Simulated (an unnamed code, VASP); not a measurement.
SiO2 in VASP and in the unnamed code

```
CELL_PARAMETERS angstrom
-2.38194 2.38194 3.75644
2.38194 -2.38194 3.75644
2.38194 2.38194 -3.75644
ATOMIC_POSITIONS crystal
Si 0.00000 0.00000 0.00000
Si 0.75000 0.25000 0.50000
O 0.99838 0.62500 0.87338
O 0.37500 0.24838 0.37338
O 0.75162 0.12500 0.12662
O 0.87500 0.00162 0.62662
```

Alike in both runs: task relaxation of cell and atoms; functional PBEsol; k mesh 8 × 8 × 8; occupations gaussian, width 0.05 eV; no spin polarisation.

|  | VASP | unnamed code |
| --- | --- | --- |
| version | VASP 6.6.1 | unnamed code |
| potentials or method | VASP PAW PBE potentials, release 64 (Si, O) | scalar-relativistic, plane waves, PAW |
| plane-wave cutoff (eV) | 600 | 420 |
| valence electrons in the cell | 32 | 32 |

```csv
,VASP,unnamed code,unnamed code less VASP
"gap on the k mesh at the Fermi level, each at its own relaxed structure (eV)",5.79,5.82,+0.027
relaxed volume (Å³/atom),15.30,15.17,-0.128
relaxed length of the cell vector where the two differ most in proportion (Å),5.095,5.086,-0.0093
```

VASP's potentials were made for PBE, not for PBEsol.

Cost of the runs:

|  | VASP | unnamed code |
| --- | --- | --- |
| wall time | not given | 14 s |
| run on | 1 core | 8 threads |
| processor | Intel Xeon Platinum 8488C (Sapphire Rapids) | Intel Xeon Platinum 8488C (Sapphire Rapids) |
| launch command | `mpirun -np 1 vasp_std > vasp.out` | `dft run input.yaml --threads 8 --pin off --max-ram 15360MiB --backend cpu --events-out ev --progress --plain --runs-dir out` |

Each run was timed once on a shared host, so it is rough. The unnamed code's time covers its whole relaxation, of 12 steps. The unnamed code was a development build. These times show the scale of the cost.
